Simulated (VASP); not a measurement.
Set up this calculation in VASP 6.6.1, as the native input.

* Task: single point
* Functional: PBE
* Potentials or basis: VASP PAW PBE potentials, release 64 (Ti_sv, Ta_pv)
* Cutoff: 500 eV
* k mesh: 4 × 4 × 4
* Occupations: gaussian, width 0.1 eV
* Spin: collinear spin
* Starting moments: [1.0, 0.0, 0.0, 0.0, 0.0] μB
* Dipole correction: no
* Further INCAR settings: ALGO = Normal; EDIFF = 1e-06; NBANDS = 40

The structure of Ta4Ti lies in POSCAR:

```
Ta4Ti
1.0
    4.8535587030      0.0000000000      0.0000000000
    0.0000000000      4.8535587030      0.0000000000
    0.0000000000      0.0000000000      4.8535587030
Ti Ta
1 4
Direct
    0.0000000000      0.0000000000      0.0000000000
    0.0000000000      0.5000000000      0.5000000000
    0.5000000000      0.0000000000      0.5000000000
    0.5000000000      0.5000000000      0.0000000000
    0.5000000000      0.5000000000      0.5000000000
```

The cell was generated, and may not be a known phase.

One way to write it, as run:

INCAR

```
PREC     = Accurate       # precision mode
ENCUT    = 500            # plane-wave cutoff, eV
EDIFF    = 1E-6           # SCF threshold, eV
ISMEAR   = 0              # smearing method
SIGMA    = 0.1            # smearing width, eV
LREAL    = F              # projectors in reciprocal space
LASPH    = T              # aspherical terms in the spheres
NELM     = 200            # most SCF steps
ALGO     = Normal         # electronic algorithm
ISIF     = 2              # what is computed and relaxed
LWAVE    = F              # write WAVECAR
LCHARG   = F              # write CHGCAR
ISPIN    = 2              # spin polarisation
MAGMOM   = 1 0 0 0 0      # initial moments
LORBIT   = 11             # projections on sites
LMAXMIX  = 4              # l up to which the mixer works
GGA      = PE             # functional
NBANDS   = 40             # bands
GGA_COMPAT= F
```

KPOINTS

```
Automatic mesh
0
Gamma
  4 4 4
```

Potentials or basis: VASP PAW PBE potentials, release 64 (Ti_sv, Ta_pv).

Run with:

```sh
$ cat potpaw_PBE.64/Ti_sv/POTCAR potpaw_PBE.64/Ta_pv/POTCAR > POTCAR
$ mpirun -np 1 vasp_std > vasp.out
```

It gave:

| Property | Result |
| --- | --- |
| Pressure | 0.7 GPa |
| Band gap on the k mesh | zero (filled and empty bands overlap) |
| Net moment | 0.00 μB per cell |
| Valence electrons inside the program's atomic spheres | Ti 9.90; Ta 8.83, 9.79 (each value once) |

Caveat: spin-orbit coupling is left out, which moves the levels of the heavy elements.

Wall time 110 s on 1 thread of Intel Xeon 8481C (shared host), peak memory 0.27 GiB.
